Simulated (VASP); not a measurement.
# TaTi4 (Im-3m) in VASP: a series of runs

TaTi4 is run at these levels: PBE; tasks: single point, relaxation of cell and atoms.

All numbers are computed with VASP 6.6.1; they aren't measurements. Logs are shortened: lines on timing, memory, paths and dates and some standing lists are left out, and cuts for length are marked.

### 1 The cell of the first run

It takes space group Im-3m (No. 229, cubic). Conventional cell: a = 5.986 Å, b = 5.986 Å, c = 5.986 Å, α = 90.00°, β = 90.00°, γ = 90.00°. Ti (site symmetry -3m) has 2 Ta at 2.59 Å and 6 Ti at 2.99 Å within 3.4 Å. Within 3.4 Å of Ta (site symmetry m-3m) lie 8 Ti at 2.59 Å.

The cell was generated, and may not be a known phase.

### 2 Single point, PBE

Input file INCAR:

```
PREC = Accurate
ENCUT = 500
EDIFF = 1E-6
ISMEAR = 0
SIGMA = 0.2
LREAL = False
LASPH = True
NELM = 120
ALGO = Normal
ISIF = 2
LWAVE = False
LCHARG = False
GGA = PE
NBANDS = 38
GGA_COMPAT = False
```

Input file KPOINTS:

```
Automatic mesh
0
Gamma
  4 4 4
```

Input file POSCAR:

```
TaTi4
1.0
   -2.9928818203      2.9928818203      2.9928818203
    2.9928818203     -2.9928818203      2.9928818203
    2.9928818203      2.9928818203     -2.9928818203
Ti Ta
4 1
Direct
    0.5000000000      0.5000000000      0.5000000000
    0.5000000000      0.0000000000      0.0000000000
    0.0000000000      0.0000000000      0.5000000000
    0.0000000000      0.5000000000      0.0000000000
    0.0000000000      0.0000000000      0.0000000000
```

Potentials or basis: VASP PAW PBE potentials, release 64 (Ti_sv, Ta_pv).

Run with:

```
cat potpaw_PBE.64/Ti_sv/POTCAR potpaw_PBE.64/Ta_pv/POTCAR > POTCAR
mpirun -np 1 vasp_std > vasp.out
```

OUTCAR:

```text
PREC = Accurate
   ENCUT = 500
   EDIFF = 1E-6
   ISMEAR = 0
   LREAL = False
   LASPH = True
   NELM = 120
   ISIF = 2
   GGA = PE

 ion  position               nearest neighbor table
   1  0.500  0.500  0.500-   5 2.59   5 2.59
   2  0.500  0.000  0.000-   5 2.59   5 2.59
   3  0.000  0.000  0.500-   5 2.59   5 2.59
   4  0.000  0.500  0.000-   5 2.59   5 2.59
   5  0.000  0.000  0.000-   1 2.59   2 2.59   3 2.59   4 2.59   3 2.59   4 2.59   2 2.59   1 2.59

  LATTYP: Found a body centered cubic cell.
 ALAT       =     5.9857636406

  Lattice vectors:

 A1 = (  -2.9928818203,   2.9928818203,   2.9928818203)
 A2 = (   2.9928818203,  -2.9928818203,   2.9928818203)
 A3 = (   2.9928818203,   2.9928818203,  -2.9928818203)

Analysis of symmetry for initial positions (statically):
=====================================================================
 Subroutine PRICEL returns:
 Original cell was already a primitive cell.

 Routine SETGRP: Setting up the symmetry group for a
 body centered cubic supercell.

 Subroutine GETGRP returns: Found 48 space group operations
 (whereof 48 operations were pure point group operations)
 out of a pool of 48 trial point group operations.

The static configuration has the point symmetry O_h .

Analysis of symmetry for dynamics (positions and initial velocities):
=====================================================================
 Subroutine PRICEL returns:
 Original cell was already a primitive cell.

 Routine SETGRP: Setting up the symmetry group for a
 body centered cubic supercell.

 Subroutine GETGRP returns: Found 48 space group operations
 (whereof 48 operations were pure point group operations)
 out of a pool of 48 trial point group operations.

The dynamic configuration has the point symmetry O_h .

 Subroutine INISYM returns: Found 48 space group operations
 (whereof 48 operations are pure point group operations),
 and found     1 'primitive' translations

----------------------------------------------------------------------------------------

                                     Primitive cell

  volume of cell :     107.2331

  direct lattice vectors                    reciprocal lattice vectors
    -2.992881820  2.992881820  2.992881820     0.000000000  0.167063062  0.167063062
     2.992881820 -2.992881820  2.992881820     0.167063062  0.000000000  0.167063062
     2.992881820  2.992881820 -2.992881820     0.167063062  0.167063062  0.000000000

  length of vectors
     5.183823374  5.183823374  5.183823374     0.236262848  0.236262848  0.236262848

  position of ions in fractional coordinates (direct lattice)
     0.500000000  0.500000000  0.500000000
     0.500000000  0.000000000  0.000000000
     0.000000000  0.000000000  0.500000000
     0.000000000  0.500000000  0.000000000
     0.000000000  0.000000000  0.000000000

  ion indices of the primitive-cell ions
   primitive index   ion index
                 1           1
                 2           2
                 3           3
                 4           4
                 5           5

----------------------------------------------------------------------------------------

 KPOINTS: Automatic mesh

Automatic generation of k-mesh.
 Grid dimensions read from file:
 generate k-points for:    4    4    4

 Generating k-lattice:

  Cartesian coordinates                     Fractional coordinates (reciprocal lattice)
     0.000000000  0.041765765  0.041765765     0.250000000  0.000000000  0.000000000
     0.041765765  0.000000000  0.041765765     0.000000000  0.250000000  0.000000000
     0.041765765  0.041765765  0.000000000     0.000000000  0.000000000  0.250000000

  Length of vectors
     0.059065712  0.059065712  0.059065712

  Shift w.r.t. Gamma in fractional coordinates (k-lattice)
     0.000000000  0.000000000  0.000000000

 Subroutine IBZKPT returns following result:
 ===========================================

 Found      8 irreducible k-points:

 Following reciprocal coordinates:
            Coordinates               Weight
  0.000000  0.000000  0.000000      1.000000
  0.250000  0.000000  0.000000     12.000000
  0.500000  0.000000  0.000000      6.000000
  0.250000  0.250000  0.000000     24.000000
  0.250000  0.250000  0.250000      2.000000
 -0.250000  0.250000  0.250000      6.000000
  0.500000  0.500000  0.250000     12.000000
  0.500000  0.500000  0.500000      1.000000
   k-points           NKPTS =      8   k-points in BZ     NKDIM =      8   number of bands    NBANDS=     38
   number of dos      NEDOS =    301   number of ions     NIONS =      5
   total plane-waves  NPLWV =  64000
   dimension x,y,z NGX =    40 NGY =   40 NGZ =   40
   dimension x,y,z NGXF=    80 NGYF=   80 NGZF=   80
   ions per type =               4   1
   NGX,Y,Z   is equivalent  to a cutoff of  12.83, 12.83, 12.83 a.u.
   NGXF,Y,Z  is equivalent  to a cutoff of  25.66, 25.66, 25.66 a.u.
 SYSTEM =  unknown system
   PREC   = accura    normal or accurate (medium, high low for compatibility)
   ISTART =      0    job   : 0-new  1-cont  2-samecut
   ICHARG =      2    charge: 1-file 2-atom 10-const
   ISPIN  =      1    spin polarized calculation?
   LNONCOLLINEAR =      F non collinear calculations
   LSORBIT =      F    spin-orbit coupling
   LASPH  =      T    aspherical Exc in radial PAW
   ENCUT  =  500.0 eV  36.75 Ry    6.06 a.u.   9.45  9.45  9.45*2*pi/ulx,y,z
   NELM   =    120;   NELMIN=  2; NELMDL= -5     # of ELM steps
   EDIFF  = 0.1E-05   stopping-criterion for ELM
   LREAL  =      F    real-space projection
   EDIFFG = 0.1E-04   stopping-criterion for IOM
   NSW    =      0    number of steps for IOM
   IBRION =     -1    ionic relax: 0-MD 1-quasi-New 2-CG
   NFREE  =      0    steps in history (QN), initial steepest desc. (CG)
   ISIF   =      2    stress and relaxation
   ISYM   =      2    0-nonsym 1-usesym 2-fastsym
   POTIM  = 0.5000    time-step for ionic-motion
   TEBEG  =    0.0;   TEEND  =   0.0 temperature during run
   PSTRESS=    0.0 pullay stress
   NELECT =      59.0000    total number of electrons
   NUPDOWN=      -1.0000    fix difference up-down
   EMIN   =  10.00;   EMAX   =-10.00  energy-range for DOS
   EFERMI =   0.00;   METHOD = LEGACY
   ISMEAR =     0;   SIGMA  =   0.20  broadening in eV -4-tet -1-fermi 0-gaus
   EFERMI_NEDOS =   21; number of points for ismear=-14 and -15
   IALGO  =     38    algorithm
   IMIX   =      4    mixing-type and parameters
     AMIX     =   0.40;   BMIX     =  1.00
     AMIX_MAG =   1.60;   BMIX_MAG =  1.00
  volume/ion in A,a.u.               =      21.45       144.73
  Fermi-wavevector in a.u.,A,eV,Ry     =   1.341475  2.535020 24.484437  1.799555
  Thomas-Fermi vector in A             =   2.469706
   LORBIT       =      0    0 simple, 1 ext, 2 COOP (PROOUT), +10 PAW based schemes
   GGA     = PE    functional components
   LHFCALC =     F    Hartree Fock is set to
   AEXX    =    0.0000 exact exchange contribution
   IVDW    =     0    specifies the selected vdW correction
   LEPSILON=     F    determine dielectric tensor
   LRPA    =     F    only Hartree local field effects (RPA)
 non-spin polarized calculation
 Gauss-broadening in eV      SIGMA  =   0.20
  energy-cutoff  :      500.00
  volume of cell :      107.23
 maximum number of plane-waves:      2760
 NGX is ok and might be reduce to    40

 number of electron      58.9999984 magnetization

 Free energy of the ion-electron system (eV)
  ---------------------------------------------------
  ext. energy  EPLUGINS =         0.00000000
  ---------------------------------------------------
  free energy    TOTEN  =       -38.17987560 eV

  energy without entropy =      -38.00148202  energy(sigma->0) =      -38.09067881

 E-fermi :   5.7240     XC(G=0): -10.5453

 val. band max:        5.7041889451   @ k =  -0.2500   0.2500   0.2500
 cond. band min:       5.7829528919   @ k =   0.2500   0.2500   0.0000
 fundamental gap:      0.0787639468
 Fermi energy:         5.7239962743

 k-point     1 :       0.0000    0.0000    0.0000
  band No.  band energies     occupation
      1     -51.1649      2.00000
      2     -51.1076      2.00000
      3     -51.1076      2.00000
      4     -51.1076      2.00000
      5     -28.3412      2.00000
      6     -28.3412      2.00000
[... 30 lines left out ...]
     37       8.1583      0.00000
     38       8.8147      0.00000

 k-point     2 :       0.2500    0.0000    0.0000
  band No.  band energies     occupation
      1     -51.1569      2.00000
      2     -51.1164      2.00000
      3     -51.1080      2.00000
      4     -51.1077      2.00000
      5     -28.3311      2.00000
      6     -28.2291      2.00000
[... 30 lines left out ...]
     37       7.4848      0.00000
     38       7.6796      0.00000

 k-point     3 :       0.5000    0.0000    0.0000
  band No.  band energies     occupation
      1     -51.1378      2.00000
      2     -51.1362      2.00000
      3     -51.1083      2.00000
      4     -51.1078      2.00000
      5     -28.3209      2.00000
      6     -28.0843      2.00000
[... 30 lines left out ...]
     37       7.3683      0.00000
     38       7.4541      0.00000

 k-point     4 :       0.2500    0.2500    0.0000
  band No.  band energies     occupation
      1     -51.1429      2.00000
      2     -51.1227      2.00000
      3     -51.1224      2.00000
      4     -51.1020      2.00000
      5     -28.2633      2.00000
      6     -28.1032      2.00000
[... 30 lines left out ...]
     37       7.3651      0.00000
     38       7.4782      0.00000

 k-point     5 :       0.2500    0.2500    0.2500
  band No.  band energies     occupation
      1     -51.1229      2.00000
      2     -51.1229      2.00000
      3     -51.1229      2.00000
      4     -51.1217      2.00000
      5     -28.0965      2.00000
      6     -28.0965      2.00000
[... 30 lines left out ...]
     37       6.9738      0.00000
     38       7.0986      0.00000

 k-point     6 :      -0.2500    0.2500    0.2500
  band No.  band energies     occupation
      1     -51.1513      2.00000
      2     -51.1226      2.00000
      3     -51.1226      2.00000
      4     -51.0935      2.00000
      5     -28.1445      2.00000
      6     -28.1097      2.00000
[... 30 lines left out ...]
     37       7.5569      0.00000
     38       7.5583      0.00000

 k-point     7 :       0.5000    0.5000    0.2500
  band No.  band energies     occupation
      1     -51.1377      2.00000
      2     -51.1368      2.00000
      3     -51.1288      2.00000
      4     -51.0876      2.00000
      5     -28.1183      2.00000
      6     -27.9455      2.00000
[... 30 lines left out ...]
     37       7.3058      0.00000
     38       7.3592      0.00000

 k-point     8 :       0.5000    0.5000    0.5000
  band No.  band energies     occupation
      1     -51.1376      2.00000
      2     -51.1376      2.00000
      3     -51.1376      2.00000
      4     -51.0793      2.00000
      5     -27.7031      2.00000
      6     -27.7031      2.00000
[... 30 lines left out ...]
     37       7.0115      0.00000
     38       7.1490      0.00000

------------------------ aborting loop because EDIFF is reached ----------------------------------------

  FORCE on cell =-STRESS in cart. coord.  units (eV):
  Direction    XX          YY          ZZ          XY          YZ          ZX
  --------------------------------------------------------------------------------------
  -------------------------------------------------------------------------------------
  Total        0.3863448      0.3863448      0.3863448      0.0000000     -0.0000000      0.0000000
  in kB        5.7724075      5.7724075      5.7724075      0.0000000     -0.0000000      0.0000000
  external PRESSURE =       5.7724075 kB  Pullay stress =       0.0000000 kB

 VOLUME and BASIS-vectors are now :
 -----------------------------------------------------------------------------
  energy-cutoff  :      500.00
  volume of cell :      107.23
      direct lattice vectors                 reciprocal lattice vectors
    -2.992881820  2.992881820  2.992881820     0.000000000  0.167063062  0.167063062
     2.992881820 -2.992881820  2.992881820     0.167063062  0.000000000  0.167063062
     2.992881820  2.992881820 -2.992881820     0.167063062  0.167063062  0.000000000

 POSITION                                       TOTAL-FORCE (eV/Angst)
 -----------------------------------------------------------------------------------
      1.49644      1.49644      1.49644         0.000000      0.000000      0.000000
     -1.49644      1.49644      1.49644        -0.000000      0.000000      0.000000
      1.49644      1.49644     -1.49644        -0.000000     -0.000000     -0.000000
      1.49644     -1.49644      1.49644        -0.000000     -0.000000     -0.000000
      0.00000      0.00000      0.00000         0.000000     -0.000000      0.000000
 -----------------------------------------------------------------------------------
    total drift:                                0.000000     -0.000000      0.000000

  FREE ENERGIE OF THE ION-ELECTRON SYSTEM (eV)
  ---------------------------------------------------
  free  energy   TOTEN  =       -38.1798755975 eV

  energy  without entropy=      -38.0014820159  energy(sigma->0) =      -38.09067881
```

It took 47 s on 1 thread of Intel Xeon 8481C, shared host; peak memory 0.25 GiB.

What came out:

| Quantity | Value |
| --- | --- |
| Free energy | -38.1799 eV |
| Pressure | 0.6 GPa |
| Band gap on the k mesh | zero (an odd number of electrons rules out a gap without spin polarisation) |

Caveat: the k points lie up to 0.37 Å⁻¹ apart, too coarse for converged energies and pressures of a metal; spin-orbit coupling is left out, which moves the levels of the heavy elements.

### 3 Relaxation of cell and atoms, PBE

This run uses another cell than the first one, of 14.16 Å³/atom.

Input file INCAR:

```
SYSTEM = TaTi4
  PREC = Accurate
  ENCUT = 500
  EDIFF = 1E-7
  ISMEAR = 0
  SIGMA = 0.2
  LREAL = .False.
  LASPH = .True.
  NELM = 120
  ALGO = Normal
  ISIF = 3
  LWAVE = .False.
  LCHARG = .False.
  GGA = PE
  IBRION = 2
  NSW = 36
  EDIFFG = -0.08
  GGA_COMPAT = .False.
  NELMIN = 4
```

Input file KPOINTS:

```
regular mesh
0
Gamma
  4 4 4
  0 0 0
```

POSCAR, as its differences from that of step 2:

```diff
@@ -2,5 +2,5 @@
 1.0
-   -2.9928818203      2.9928818203      2.9928818203
-    2.9928818203     -2.9928818203      2.9928818203
-    2.9928818203      2.9928818203     -2.9928818203
+   -2.6061575200      2.6061575200      2.6061575200
+    2.6061575200     -2.6061575200      2.6061575200
+    2.6061575200      2.6061575200     -2.6061575200
 Ti Ta
```

Potentials or basis: VASP PAW PBE potentials, release 64 (Ti_sv, Ta_pv).

Run with:

```
cat potpaw_PBE.64/Ti_sv/POTCAR potpaw_PBE.64/Ta_pv/POTCAR > POTCAR
mpirun -np 1 vasp_std > vasp.out
```

Wall time 3.2 min (1 thread of Intel Xeon 8481C, shared host); peak memory 0.22 GiB.

Results (log left out):

| Item | Value |
| --- | --- |
| Free energy | -38.0735 eV |
| Relaxed volume | 21.53 Å³/atom |
| Relaxed cell | a = 5.190 Å, b = 5.190 Å, c = 5.190 Å, α = 109.47°, β = 109.47°, γ = 109.47° |
| Space group after relaxing (to 0.1 Å) | Im-3m (No. 229) |
| Energy gained by relaxing | 1149.0 meV/atom |
| Ionic steps | 4 |
| Pressure after relaxing | -0.3 GPa |
| Band gap on the k mesh | zero (an odd number of electrons rules out a gap without spin polarisation) |

The path:
```csv
step,energy change (eV),largest force (eV/Å),pressure (GPa),volume (Å³)
1,0.0000,0.0000,70.14,70.80
2,-2.7818,0.0000,-14.88,155.23
3,-5.7421,0.0000,-0.89,108.50
4,-5.7452,0.0000,-0.27,107.64
```

Final structure:
```cif
data_structure
_symmetry_space_group_name_H-M 'P 1'
_symmetry_Int_Tables_number 1
_cell_length_a 5.1903
_cell_length_b 5.1903
_cell_length_c 5.1903
_cell_angle_alpha 109.471
_cell_angle_beta 109.471
_cell_angle_gamma 109.471
_cell_volume 107.64
loop_
_atom_site_label
_atom_site_type_symbol
_atom_site_fract_x
_atom_site_fract_y
_atom_site_fract_z
_atom_site_occupancy
Ti1 Ti 0.50000 0.50000 0.50000 1
Ti2 Ti 0.50000 0.00000 0.00000 1
Ti3 Ti 0.00000 0.00000 0.50000 1
Ti4 Ti 0.00000 0.50000 0.00000 1
Ta1 Ta 0.00000 0.00000 0.00000 1
```

Levels at points of the mesh, in eV from the Fermi level:
| k point | band 27 | band 28 | band 29 | band 30 | band 31 | band 32 |
| --- | --- | --- | --- | --- | --- | --- |
| (0.00, 0.00, 0.00) | -1.03 | -1.03 | 0.61 | 0.61 | 0.61 | 1.67 |
| (0.50, 0.00, 0.00) | -0.65 | -0.42 | -0.15 | -0.08 | 0.21 | 0.26 |
| (0.50, 0.50, 0.50) | -0.56 | -0.56 | -0.50 | -0.50 | -0.50 | 0.72 |

Caveat: the k points lie up to 0.37 Å⁻¹ apart in the final cell, too coarse for converged energies and pressures of a metal; the volume moved by over 15 % at a fixed basis, so the end points are rough; spin-orbit coupling is left out, which moves the levels of the heavy elements.

The gap in the log of VASP goes by the Fermi energy; the results here count the filled bands.